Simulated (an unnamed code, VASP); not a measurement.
# One calculation of C, two programs

File POSCAR:

```
C
1.0
    2.3419446424     -1.5478462523      0.0000000000
    2.3419446424      1.5478462523      0.0000000000
    0.0000000000      0.0000000000      6.3140506141
C
4
Direct
    0.8500000000      0.1500000000      0.1170000000
    0.6500000000      0.3500000000      0.6170000000
    0.1500000000      0.8500000000      0.8830000000
    0.3500000000      0.6500000000      0.3830000000
```

Contents of INCAR.step1:

```
PREC     = Accurate       # precision mode
ENCUT    = 600            # plane-wave cutoff, eV
ISMEAR   = 0              # smearing method
SIGMA    = 0.1            # smearing width, eV
LREAL    = F              # projectors in reciprocal space
LASPH    = T              # aspherical terms in the spheres
NELM     = 100            # most SCF steps
GGA      = PE             # functional
ALGO     = Normal         # electronic algorithm
EDIFF    = 1E-4           # SCF threshold, eV
LWAVE    = T              # write WAVECAR
LCHARG   = F              # write CHGCAR
```

INCAR.step2

```
PREC     = Accurate       # precision mode
ENCUT    = 600            # plane-wave cutoff, eV
EDIFF    = 1E-6           # SCF threshold, eV
ISMEAR   = 0              # smearing method
SIGMA    = 0.1            # smearing width, eV
LREAL    = F              # projectors in reciprocal space
LASPH    = T              # aspherical terms in the spheres
NELM     = 100            # most SCF steps
ALGO     = Normal         # electronic algorithm
ISIF     = 3              # what is computed and relaxed
LWAVE    = F              # write WAVECAR
LCHARG   = F              # write CHGCAR
METAGGA  = R2SCAN         # meta-GGA
LMIXTAU  = T            
IBRION   = 2              # ionic algorithm
NSW      = 90             # ionic steps
EDIFFG   = -0.04          # ionic threshold
ISTART   = 1
```

KPOINTS

```
Automatic mesh
0
Gamma
  6 6 4
```

Input for the unnamed code:

```yaml
crystal:
  lattice:
    - [2.3419446424, -1.5478462523, 0.0]
    - [2.3419446424, 1.5478462523, 0.0]
    - [0.0, 0.0, 6.3140506141]
  atoms:
    - { symbol: C, position: [0.85, 0.15, 0.117] }
    - { symbol: C, position: [0.65, 0.35, 0.617] }
    - { symbol: C, position: [0.15, 0.85, 0.883] }
    - { symbol: C, position: [0.35, 0.65, 0.383] }
basis:
  ecutwfc: 500
kpoints:
  mp_grid: { grid: [6, 6, 4] }
hamiltonian:
  xc: r2scan
scf:
  occupations: { method: gaussian, width: 0.1 }
  lower_state_search: "off"
output:
  forces: true
  stress: true
  eigenvalues: true
relax:
  adjacent_minimum: "off"
  f_tol: 0.04
  max_steps: 70
  cell: { stress_tol: 0.4 }
```

Alike in both runs: task relaxation of cell and atoms; functional r2SCAN; k mesh 6 × 6 × 4; occupations gaussian, width 0.1 eV; no spin polarisation.

|  | VASP | unnamed code |
| --- | --- | --- |
| version | VASP 6.6.1 | unnamed code |
| potentials or method | VASP PAW PBE potentials, release 64 (C), cutoff 600 eV | scalar-relativistic, plane waves, PAW |
| valence electrons in the cell | 16 | 16 |

```tsv
	VASP	unnamed code	unnamed code less VASP
gap on the k mesh at the Fermi level, each at its own relaxed structure (eV)	0.32	0.21	-0.107
relaxed volume (Å³/atom)	8.32	8.96	+0.644
relaxed cell length with the largest relative difference (Å)	3.413	3.642	+0.2288
```

VASP's potentials were made for PBE, not for r2SCAN. One of these differences is far larger than is usual between the two programs; its cause wasn't traced.

Noted on VASP's run: the volume moved by over 15 %.
